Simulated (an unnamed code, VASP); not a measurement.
# Rb2MgGaC6N6 in VASP and in the unnamed code

```
Rb Mg Ga C N
1.0
     0.00000    5.44817    5.44817
     5.44817    0.00000    5.44817
     5.44817    5.44817    0.00000
Rb Mg Ga C N
2 1 1 6 6
Cartesian
  2.7241 2.7241 2.7241
  8.1723 8.1723 8.1723
  5.4482 5.4482 5.4482
  0.0000 0.0000 0.0000
  2.1251 5.4482 5.4482
  5.4482 2.1251 5.4482
  5.4482 5.4482 2.1251
  8.7713 5.4482 5.4482
  5.4482 8.7713 5.4482
  5.4482 5.4482 8.7713
  3.3020 5.4482 5.4482
  5.4482 3.3020 5.4482
  5.4482 5.4482 3.3020
  7.5943 5.4482 5.4482
  5.4482 7.5943 5.4482
  5.4482 5.4482 7.5943
```

Alike in both runs: functional PBE; k mesh 6 × 6 × 6; occupations gaussian, width 0.1 eV; no spin polarisation.

The unnamed code relaxed the structure, and its values are those at the end. VASP's run is a single point on that final structure, the one shown.

|  | VASP | unnamed code |
| --- | --- | --- |
| version | VASP 6.6.1 | unnamed code |
| potentials or method | VASP PAW PBE potentials, release 64 (Rb_sv, Mg, Ga_d, C, N) | scalar-relativistic, plane waves, PAW |
| plane-wave cutoff (eV) | 520 | 420 |
| valence electrons in the cell | 87 | 95 |

|  | VASP | unnamed code | unnamed code less VASP |
| --- | --- | --- | --- |
| gap on the k mesh at the Fermi level (eV) | none | none | - |
| pressure (GPa) | 0.3 | 0.0 | -0.30 |
| rms of the force components (eV/Å) | 0.190 | 0.001 | -0.1886 |

A gap of «none» marks a metal or a gap that the smearing closes. One of these differences is far larger than is usual between the two programs; its cause wasn't traced. VASP's potentials hold 87 valence electrons a cell and the unnamed code's 95, so a difference there can come from the potentials and not from the codes.

Noted on VASP's run: the standard files for N, O and F lose accuracy on very short bonds.

How long it took:

- unnamed code: 27 s of wall time on 1 thread of an AMD EPYC 9R45 (Zen 5), started by `dft run input.yaml --threads 1 --pin off --max-ram 2560MiB --backend cpu --events-out ev --progress --plain --runs-dir out`.

Each run was timed once on a shared host, so it is rough. The unnamed code's time covers its whole relaxation, of 4 steps. The unnamed code was a development build. These times show the scale of the cost.
